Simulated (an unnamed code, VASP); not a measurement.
# One calculation of BaCaTe2, two programs

```
Ca Ba Te
1.0
     2.33993    1.35096    7.66784
    -2.33993    1.35096    7.66784
     0.00000   -2.70192    7.66784
Ca Ba Te
1 1 2
Direct
  0.00000 0.00000 0.00000
  0.50000 0.50000 0.50000
  0.25868 0.25868 0.25868
  0.74132 0.74132 0.74132
```

Change from the starting cell: hydrostatic strain -1.4%.

Alike in both runs: task single point; functional r2SCAN; k mesh 6 × 6 × 6; no spin polarisation.

|  | VASP | unnamed code |
| --- | --- | --- |
| version | VASP 6.6.1 | unnamed code |
| potentials or method | VASP PAW PBE potentials, release 64 (Ca_sv, Ba_sv, Te) | plane waves, PAW |
| plane-wave cutoff (eV) | 520 | 500 |
| occupations | gaussian, width 0.01 eV | fixed |
| valence electrons in the cell | 32 | 52 |

The unnamed code gave:

* gap on the k mesh at the Fermi level (eV): 1.74
* pressure (GPa): 1.7
* traceless stress, the component that is largest in VASP (GPa): 0.04
* rms of the force components (eV/Å): 0.000

Task: What did VASP give for the same quantities?

Result: gap on the k mesh at the Fermi level (eV): 1.68; pressure (GPa): 2.0; traceless stress, the component that is largest in VASP (GPa): 0.05; rms of the force components (eV/Å): 0.017.

VASP's potentials were made for PBE, not for r2SCAN. Atom by atom the forces differ by 0.017 eV/Å (rms over components). VASP's potentials hold 32 valence electrons a cell and the unnamed code's 52, so a difference there can come from the potentials and not from the codes.

Spin-orbit coupling is off throughout.

How long it took:

|  | VASP | unnamed code |
| --- | --- | --- |
| wall time | not given | 7.3 s |
| run on | 1 core | 4 threads |
| processor | Intel Xeon 6975P-C (Granite Rapids) | Arm Neoverse V1 |
| launch command | `mpirun -np 1 vasp_std > vasp.out` | `dft run input.yaml --threads 4 --pin off --max-ram 3686MiB --backend cpu --events-out ev --progress --plain --runs-dir out` |

Each time is that of a single run on a host shared with other jobs, which can slow it. A run may also have computed things that aren't shown. The unnamed code was a development build.
